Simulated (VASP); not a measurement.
Write the native input for VASP 6.6.1 that does the following.

```yaml
Task: single point
Functional: PBE
Potentials_or_basis: VASP PAW PBE potentials, release 64 (Ni_sv_GW, Al)
Cutoff: 690 eV
k_mesh: 6 × 6 × 6
Occupations: fermi-dirac, width 0.05 eV
Spin: collinear spin, ferromagnetic start
Starting_moments: "[0.5, 0.5, 0.5, 0.0] μB"
Fixed_moment: 1.5 μB
Dipole_correction: no
Further_INCAR_settings: ALGO = Normal; EDIFF = 1e-06; NBANDS = 40
```

The structure of AlNi3 lies in POSCAR:

```
AlNi3
1.0
    3.5230547267      0.0000000000      0.0000000000
    0.0000000000      3.5230547267      0.0000000000
    0.0000000000      0.0000000000      3.5230547267
Ni Al
3 1
Direct
    0.5000000000      0.5000000000      0.0000000000
    0.5000000000      0.0000000000      0.5000000000
    0.0000000000      0.5000000000      0.5000000000
    0.0000000000      0.0000000000      0.0000000000
```

One way to write it, as run:

INCAR

```
SYSTEM = AlNi3
ALGO = Normal
EDIFF = 1E-6
ENCUT = 690
GGA = PE
GGA_COMPAT = .False.
ISIF = 2
ISMEAR = -1
ISPIN = 2
LASPH = .True.
LCHARG = .True.
LELF = .True.
LMAXMIX = 4
LORBIT = 11
LREAL = .False.
LVHAR = .True.
LWAVE = .False.
MAGMOM = 0.5 0.5 0.5 0
NBANDS = 40
NELM = 200
NUPDOWN = 1.5
PREC = Accurate
SIGMA = 0.05
```

KPOINTS

```
k-points
0
Gamma
  6 6 6
  0 0 0
```

Potentials or basis: VASP PAW PBE potentials, release 64 (Ni_sv_GW, Al).

Run with:

```bash
$ cat potpaw_PBE.64/Ni_sv_GW/POTCAR potpaw_PBE.64/Al/POTCAR > POTCAR
$ mpirun -np 1 vasp_std > vasp.out
```

It gave:

| Item | Value |
| --- | --- |
| Pressure | 7.6 GPa |
| Net moment | 1.50 μB per cell |
| Site moments | Ni +0.50; Al +0.01 μB |
| Valence electrons inside the program's atomic spheres | Ni 16.42; Al 0.82 |

Caveat: the cell stands under pressure; the total moment is fixed, so each spin has its own Fermi level and the state may be an excited one.

It took 2.5 min on 1 thread of Intel(R) Xeon(R) 6975P-C (Granite Rapids), with other jobs on the host, peak memory 0.25 GiB.
